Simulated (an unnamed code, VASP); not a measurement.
# Sr in VASP and in the unnamed code

INCAR

```
PREC     = Accurate       # precision mode
ENCUT    = 520            # plane-wave cutoff, eV
EDIFF    = 1E-6           # SCF threshold, eV
ISMEAR   = 0              # smearing method
SIGMA    = 0.1            # smearing width, eV
LREAL    = False          # projectors in reciprocal space
LASPH    = True           # aspherical terms in the spheres
NELM     = 60             # most SCF steps
ALGO     = Fast           # electronic algorithm
ISIF     = 2              # what is computed and relaxed
LWAVE    = False          # write WAVECAR
LCHARG   = False          # write CHGCAR
GGA      = PE             # functional
NBANDS   = 17             # bands
```

The input KPOINTS:

```
regular mesh
0
Gamma
  12 12 6
```

POSCAR

```
Sr
1.0
    2.1470061328     -3.6981824254      0.0000000000
    2.1470061328      3.6981824254      0.0000000000
    0.0000000000      0.0000000000      7.0893689470
Sr
2
Direct
    0.8355866000      0.1644134000      0.2500000000
    0.1644134000      0.8355866000      0.7500000000
```

Input for the unnamed code:

```yaml
crystal:
  lattice:
    - [2.1470061328, -3.6981824254, 0.0]
    - [2.1470061328, 3.6981824254, 0.0]
    - [0.0, 0.0, 7.089368947]
  atoms:
    - { symbol: Sr, position: [0.8355866, 0.1644134, 0.25] }
    - { symbol: Sr, position: [0.1644134, 0.8355866, 0.75] }
basis:
  ecutwfc: 420
kpoints:
  mp_grid: { grid: [12, 12, 6] }
hamiltonian:
  xc: pbe
scf:
  occupations: { method: gaussian, width: 0.1 }
output:
  forces: true
  stress: true
  eigenvalues: true
  populations: true
```

Alike in both runs: task single point; functional PBE; k mesh 12 × 12 × 6; occupations gaussian, width 0.1 eV; no spin polarisation.

|  | VASP | unnamed code |
| --- | --- | --- |
| version | VASP 6.6.1 | unnamed code |
| potentials or method | VASP PAW PBE potentials, release 64 (Sr_sv) | scalar-relativistic, plane waves, PAW |
| plane-wave cutoff (eV) | 520 | 420 |
| valence electrons in the cell | 20 | 20 |

```csv
,VASP,unnamed code,unnamed code less VASP
gap on the k mesh at the Fermi level (eV),none,none,-
pressure (GPa),-0.2,-0.2,0.00
"traceless stress, the component that is largest in VASP (GPa)",0.14,0.14,-0.001
rms of the force components (eV/Å),0.008,0.008,0.0000
```

Atom by atom the forces differ by 0.000 eV/Å (rms over components). A gap of «none» marks a metal or a gap that the smearing closes.

Cost of the runs:

|  | VASP | unnamed code |
| --- | --- | --- |
| wall time | not given | 31 s |
| run on | 1 core | 1 thread |
| processor | virtual AMD Turin | not recorded |
| launch command | `mpirun -np 1 vasp_std > vasp.out` | `dft run input.yaml --threads 1 --pin off --max-ram 1331MiB --backend cpu --events-out ev --progress --plain --runs-dir out` |

Each run was timed once on a host shared with other jobs, which can slow it. A time includes anything else that the run computed. The unnamed code was a development build.
